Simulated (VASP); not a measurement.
## CuPd: single point with LDA

The system is CuPd.

```
CELL_PARAMETERS angstrom
2.94985 0.00000 0.00000
0.00000 2.94985 0.00000
0.00000 0.00000 2.94985
ATOMIC_POSITIONS crystal
Cu 0.00000 0.00000 0.00000
Pd 0.50000 0.50000 0.50000
```

* Program: VASP 6.6.1
* Task: single point
* Functional: LDA
* Potentials or basis: VASP PAW LDA potentials, release 64 (Cu, Pd)
* Cutoff: 600 eV
* k mesh: 14 × 14 × 14
* Occupations: fermi-dirac, width 0.15 eV
* Spin: no spin polarisation

The pressure is -3.2 GPa and the band gap on the k mesh is zero (an odd number of electrons rules out a gap without spin polarisation).

Levels at points of the mesh, in eV from the Fermi level:
```tsv
k point	band 9	band 10	band 11	band 12	band 13	band 14
(0.00, 0.00, 0.00)	-0.26	-0.26	-0.26	8.93	8.93	8.93
(0.50, 0.00, 0.00)	-1.85	-1.19	-0.78	1.04	14.75	16.17
(0.50, 0.50, 0.00)	-0.11	-0.11	0.66	0.66	6.95	7.01
(0.50, 0.50, 0.50)	-0.32	-0.32	6.39	7.97	7.97	7.97
```

Wall time 36 s on 1 thread of Intel(R) Xeon(R) Processor (Emerald Rapids) (shared host), peak memory 0.18 GiB.

Caveat: the cell stands under tension.
